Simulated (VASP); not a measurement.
# BaTiO3 (Amm2) in VASP: further runs, part 2 of 2

VASP 6.6.1. Earlier steps stand in the parts before.

### 4 Single point, PBEsol (atoms moved along the polar distortion)

Contents of INCAR:

```
PREC     = Accurate       # precision mode
ENCUT    = 600            # plane-wave cutoff, eV
EDIFF    = 1E-6           # SCF threshold, eV
ISMEAR   = 0              # smearing method
SIGMA    = 0.01           # smearing width, eV
LREAL    = F              # projectors in reciprocal space
LASPH    = T              # aspherical terms in the spheres
NELM     = 120            # most SCF steps
ALGO     = Normal         # electronic algorithm
ISIF     = 2              # what is computed and relaxed
LWAVE    = F              # write WAVECAR
LCHARG   = F              # write CHGCAR
GGA      = PS             # functional
NBANDS   = 28             # bands
GGA_COMPAT= F
```

Contents of KPOINTS:

```
Automatic mesh
0
Gamma
  10 10 10
```

Contents of POSCAR:

```
BaTiO3
1.0
    3.9499389974      0.0000000000      0.0000000000
    0.0000000000      2.8289602217      2.8392882712
    0.0000000000     -2.8289602217      2.8392882712
Ba Ti O
1 1 3
Direct
    0.0000000000     -0.0009183983     -0.0009183983
    0.5000000000      0.5041863198      0.5041863198
    0.5000000000      0.9901430001      0.4937136352
    0.5000000000      0.4937136352      0.9901430001
    0.0000000000      0.4927754432      0.4927754432
```

Potentials or basis: VASP PAW PBE potentials, release 64 (Ba_sv, Ti_sv, O).

Started as:

```bash
$ cat potpaw_PBE.64/Ba_sv/POTCAR potpaw_PBE.64/Ti_sv/POTCAR potpaw_PBE.64/O/POTCAR > POTCAR
$ mpirun -np 1 vasp_std > vasp.out
```

OUTCAR:

```text
PREC = Accurate
   ENCUT = 600
   EDIFF = 1E-6
   ISMEAR = 0
   LREAL = F
   LASPH = T
   NELM = 120
   ISIF = 2
   GGA = PS

 ion  position               nearest neighbor table
   1  0.000  0.999  0.999-   3 2.80   4 2.80   3 2.80   4 2.80   5 2.80   5 2.83   5 2.83   4 2.83
                             3 2.83   3 2.83   4 2.83   5 2.88   2 3.43   2 3.43   2 3.45   2 3.45
   2  0.500  0.504  0.504-   3 1.95   4 1.95   5 1.98   5 1.98   3 2.06   4 2.06   1 3.43   1 3.43
                             1 3.45   1 3.45   1 3.45   1 3.45   1 3.48   1 3.48
   3  0.500  0.990  0.494-   2 1.95   2 2.06   1 2.80   1 2.80   1 2.83   1 2.83
   4  0.500  0.494  0.990-   2 1.95   2 2.06   1 2.80   1 2.80   1 2.83   1 2.83
   5  0.000  0.493  0.493-   2 1.98   2 1.98   1 2.80   1 2.83   1 2.83   1 2.88

  LATTYP: Found a base centered orthorhombic cell.
 ALAT       =     5.6579204434
 B/A-ratio  =     1.0036508288
 C/A-ratio  =     0.6981255811

  Lattice vectors:

 A1 = (   0.0000000000,   2.8289602217,  -2.8392882712)
 A2 = (   0.0000000000,   2.8289602217,   2.8392882712)
 A3 = (   3.9499389974,   0.0000000000,   0.0000000000)

Analysis of symmetry for initial positions (statically):
=====================================================================
 Subroutine PRICEL returns:
 Original cell was already a primitive cell.

 Routine SETGRP: Setting up the symmetry group for a
 base centered orthorhombic supercell.

 Subroutine GETGRP returns: Found  4 space group operations
 (whereof  4 operations were pure point group operations)
 out of a pool of  8 trial point group operations.

The static configuration has the point symmetry C_2v.

Analysis of symmetry for dynamics (positions and initial velocities):
=====================================================================
 Subroutine PRICEL returns:
 Original cell was already a primitive cell.

 Routine SETGRP: Setting up the symmetry group for a
[... 126 lines left out ...]
   EFERMI =   0.00;   METHOD = LEGACY
   ISMEAR =     0;   SIGMA  =   0.01  broadening in eV -4-tet -1-fermi 0-gaus
   EFERMI_NEDOS =   21; number of points for ismear=-14 and -15
   IALGO  =     38    algorithm
   IMIX   =      4    mixing-type and parameters
     AMIX     =   0.40;   BMIX     =  1.00
     AMIX_MAG =   1.60;   BMIX_MAG =  1.00
  volume/ion in A,a.u.               =      12.69        85.64
  Fermi-wavevector in a.u.,A,eV,Ry     =   1.403705  2.652618 26.808762  1.970388
  Thomas-Fermi vector in A             =   2.526340
   LORBIT       =      0    0 simple, 1 ext, 2 COOP (PROOUT), +10 PAW based schemes
   GGA     = PS    functional components
   LHFCALC =     F    Hartree Fock is set to
   AEXX    =    0.0000 exact exchange contribution
   IVDW    =     0    specifies the selected vdW correction
   LEPSILON=     F    determine dielectric tensor
   LRPA    =     F    only Hartree local field effects (RPA)
 non-spin polarized calculation
 Gauss-broadening in eV      SIGMA  =   0.01
  energy-cutoff  :      600.00
  volume of cell :       63.45
 maximum number of plane-waves:      2160
 NGX is ok and might be reduce to    32

 number of electron      39.9999994 magnetization

 Free energy of the ion-electron system (eV)
  ---------------------------------------------------
  ext. energy  EPLUGINS =         0.00000000
  ---------------------------------------------------
  free energy    TOTEN  =       -41.99033896 eV

  energy without entropy =      -41.99033896  energy(sigma->0) =      -41.99033896

 E-fermi :   3.8392     XC(G=0): -11.5704

 val. band max:        3.7786482711   @ k =   0.5000   0.5000   0.5000
 cond. band min:       5.5556206100   @ k =   0.0000   0.0000   0.0000
 fundamental gap:      1.7769723389
 Fermi energy:         3.8391607916

 k-point     1 :       0.0000    0.0000    0.0000
  band No.  band energies     occupation
      1     -52.5167      2.00000
      2     -28.8538      2.00000
      3     -28.8531      2.00000
      4     -28.8510      2.00000
      5     -20.9694      2.00000
      6     -13.0739      2.00000
[... 733 lines left out ...]
     27      12.1508      0.00000
     28      12.9834      0.00000

 [... further k-points ...]
[... 5 lines left out ...]
  --------------------------------------------------------------------------------------
  -------------------------------------------------------------------------------------
  Total        0.5611622     -0.2907291     -0.5853224      0.0000000      0.0000000      0.0000000
  in kB       14.1691003     -7.3407821    -14.7791354      0.0000000      0.0000000      0.0000000
  external PRESSURE =      -2.6502724 kB  Pullay stress =       0.0000000 kB

 VOLUME and BASIS-vectors are now :
 -----------------------------------------------------------------------------
  energy-cutoff  :      600.00
  volume of cell :       63.45
      direct lattice vectors                 reciprocal lattice vectors
     3.949938997  0.000000000  0.000000000     0.253168467  0.000000000  0.000000000
     0.000000000  2.828960222  2.839288271     0.000000000  0.176743383  0.176100470
     0.000000000 -2.828960222  2.839288271     0.000000000 -0.176743383  0.176100470

 POSITION                                       TOTAL-FORCE (eV/Angst)
 -----------------------------------------------------------------------------------
      0.00000      0.00000      5.67336         0.000000      0.000000     -0.018291
      1.97497      0.00000      2.86306         0.000000      0.000000      0.222069
      1.97497      1.40438      4.21310         0.000000     -0.084042     -0.094264
      1.97497     -1.40438      4.21310         0.000000      0.084042     -0.094264
      0.00000      0.00000      2.79826         0.000000      0.000000     -0.015250
 -----------------------------------------------------------------------------------
    total drift:                                0.000000     -0.000001      0.000405

  FREE ENERGIE OF THE ION-ELECTRON SYSTEM (eV)
  ---------------------------------------------------
  free  energy   TOTEN  =       -41.9903389575 eV

  energy  without entropy=      -41.9903389575  energy(sigma->0) =      -41.99033896
```

OSZICAR:

```text
N       E                     dE             d eps       ncg     rms          rms(c)
DAV:   1     0.462674650531E+03    0.46267E+03   -0.22627E+04 10416   0.172E+03
DAV:   2    -0.204040040919E+00   -0.46288E+03   -0.43972E+03 11660   0.455E+02
DAV:   3    -0.497347293684E+02   -0.49531E+02   -0.48981E+02 14380   0.143E+02
DAV:   4    -0.521725408024E+02   -0.24378E+01   -0.24325E+01 15840   0.273E+01
DAV:   5    -0.522411241364E+02   -0.68583E-01   -0.68566E-01 14068   0.365E+00    0.229E+01
DAV:   6    -0.422205930405E+02    0.10021E+02   -0.52534E+01 14876   0.657E+01    0.977E+00
DAV:   7    -0.421459768595E+02    0.74616E-01   -0.89189E+00 13920   0.214E+01    0.678E+00
DAV:   8    -0.419856852262E+02    0.16029E+00   -0.91462E-01 12696   0.887E+00    0.265E+00
DAV:   9    -0.420093676520E+02   -0.23682E-01   -0.20020E-01 13768   0.285E+00    0.124E+00
DAV:  10    -0.419908454141E+02    0.18522E-01   -0.97538E-02 12560   0.309E+00    0.247E-01
DAV:  11    -0.419903940812E+02    0.45133E-03   -0.39010E-03 13780   0.459E-01    0.521E-02
DAV:  12    -0.419903499201E+02    0.44161E-04   -0.23145E-04 12144   0.145E-01    0.326E-02
DAV:  13    -0.419903446431E+02    0.52770E-05   -0.15092E-04 13600   0.127E-01    0.271E-02
DAV:  14    -0.419903390299E+02    0.56133E-05   -0.37434E-05 13724   0.485E-02    0.797E-03
DAV:  15    -0.419903389575E+02    0.72368E-07   -0.15408E-06  8976   0.101E-02
   1 F= -.41990339E+02 E0= -.41990339E+02  d E =-.731076E-21
```

Wall time 7.8 min (1 thread of Oxide Virtual Turin-like, shared host); peak memory 0.45 GiB.

What came out:

```yaml
Free_energy: -41.9903 eV
Pressure: -0.3 GPa
Largest_force: 0.222 eV/Å
Band_gap_on_the_k_mesh: 1.78 eV (least direct gap 1.96 eV)
```

Forces on the atoms (eV/Å):
```
Ba   0.000  0.000 -0.018
Ti   0.000  0.000  0.222
O    0.000 -0.084 -0.094
O    0.000  0.084 -0.094
O    0.000  0.000 -0.015
```

Levels at points of the mesh, in eV from the valence-band top:
```
           k point  band 17  band 18  band 19  band 20  band 21  band 22  band 23  band 24
(0.00, 0.00, 0.00)    -1.14    -0.22    -0.20    -0.18     1.78     1.81     1.83     4.03
(0.50, 0.00, 0.00)    -1.92    -1.87    -0.83    -0.77     1.98     3.63     3.65     4.03
(0.00, 0.50, 0.00)    -1.84    -1.80    -0.77    -0.73     1.96     3.54     3.54     4.09
(0.50, 0.50, 0.00)    -1.74    -0.86    -0.85    -0.09     3.55     3.66     4.01     4.84
(0.00, 0.50, 0.50)    -1.73    -0.96    -0.94    -0.15     3.54     3.55     3.94     5.00
(0.50, 0.50, 0.50)    -2.34    -0.05     0.00     0.00     4.21     4.27     4.29     6.63
```

Caveat: the cell differs from its parent crystal (atoms moved along the polar distortion); the PAW data sets were made with another functional, which shifts forces and pressure a little; spin-orbit coupling is left out, which moves the levels of the heavy elements. A k mesh can miss the band edges.

### 5 Overview

| cell | gap on the mesh (eV) | pressure (GPa) | largest force (eV/Å) |
| --- | --- | --- | --- |
| as given, atomic positions A | 1.91 | 0.5 | 0.21 |
| as given, atomic positions B | 1.84 | 0.1 | 0.24 |
| as given, atomic positions C | 1.78 | -0.3 | 0.22 |

Alike in all rows: task single point; level PBEsol; potentials or basis VASP PAW PBE potentials, release 64 (Ba_sv, Ti_sv, O); no spin polarisation; k mesh 10 × 10 × 10; cutoff (eV) 600; smearing gaussian 0.01 eV.

Caveats: the PAW data sets were made with another functional, which shifts forces and pressure a little; spin-orbit coupling is left out, which moves the levels of the heavy elements.

Total energies depend on the potentials used, so only differences within one code and one set of settings carry meaning.
